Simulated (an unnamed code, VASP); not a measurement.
## Two plane-wave programs on Ge4BC3

```
CELL_PARAMETERS angstrom
6.51513 0.00000 0.00000
0.00000 5.73092 0.00000
0.00000 0.00000 5.46703
ATOMIC_POSITIONS crystal
Ge 0.75263 0.33750 0.36979
Ge 0.24737 0.33750 0.36979
Ge 0.50000 0.16308 0.87912
Ge 0.00000 0.17341 0.87248
Ge 0.00000 0.83692 0.37912
Ge 0.50000 0.82659 0.37248
Ge 0.25263 0.66250 0.86979
Ge 0.74737 0.66250 0.86979
B 0.50000 0.16198 0.50317
B 0.00000 0.83802 0.00317
C 0.50000 0.82903 0.00271
C 0.74953 0.33668 0.00147
C 0.25047 0.33668 0.00147
C 0.00000 0.17097 0.50271
C 0.75047 0.66332 0.50147
C 0.24953 0.66332 0.50147
```

Alike in both runs: functional PBE; k mesh 3 × 3 × 3; occupations gaussian, width 0.2 eV; no spin polarisation.

The unnamed code relaxed the structure, and its values are those at the end. VASP's run is a single point on that final structure, the one shown.

|  | VASP | unnamed code |
| --- | --- | --- |
| version | VASP 6.6.1 | unnamed code |
| potentials or method | VASP PAW PBE potentials, release 64 (Ge_d, B, C) | scalar-relativistic, plane waves, PAW |
| plane-wave cutoff (eV) | 520 | 420 |
| valence electrons in the cell | 142 | 142 |

The unnamed code gave:

```
gap on the k mesh at the Fermi level (eV) : none
pressure (GPa)                            : -0.1
rms of the force components (eV/Å)        : 0.016
```

**Question.** Estimate VASP's values.

**Answer.** gap on the k mesh at the Fermi level (eV): none; pressure (GPa): -0.2; rms of the force components (eV/Å): 0.016.

A gap of «none» marks a metal or a gap that the smearing closes.

The k mesh is coarse, so the values compare programs but aren't converged.

How long it took:

|  | unnamed code | VASP |
| --- | --- | --- |
| wall time | 117 s | not given |
| run on | 1 thread | 1 core |
| processor | AMD EPYC 7R43 (Zen 3) | AMD EPYC 9R45 (Zen 5) |
| launch command | `dft run input.yaml --threads 1 --pin off --max-ram 2560MiB --backend cpu --events-out ev --progress --plain --runs-dir out` | `mpirun -np 1 vasp_std > vasp.out` |

Each time is that of a single run on a host shared with other jobs, which can slow it. The unnamed code's time covers its whole relaxation, of 5 steps. The unnamed code was a development build. These times show the scale of the cost.
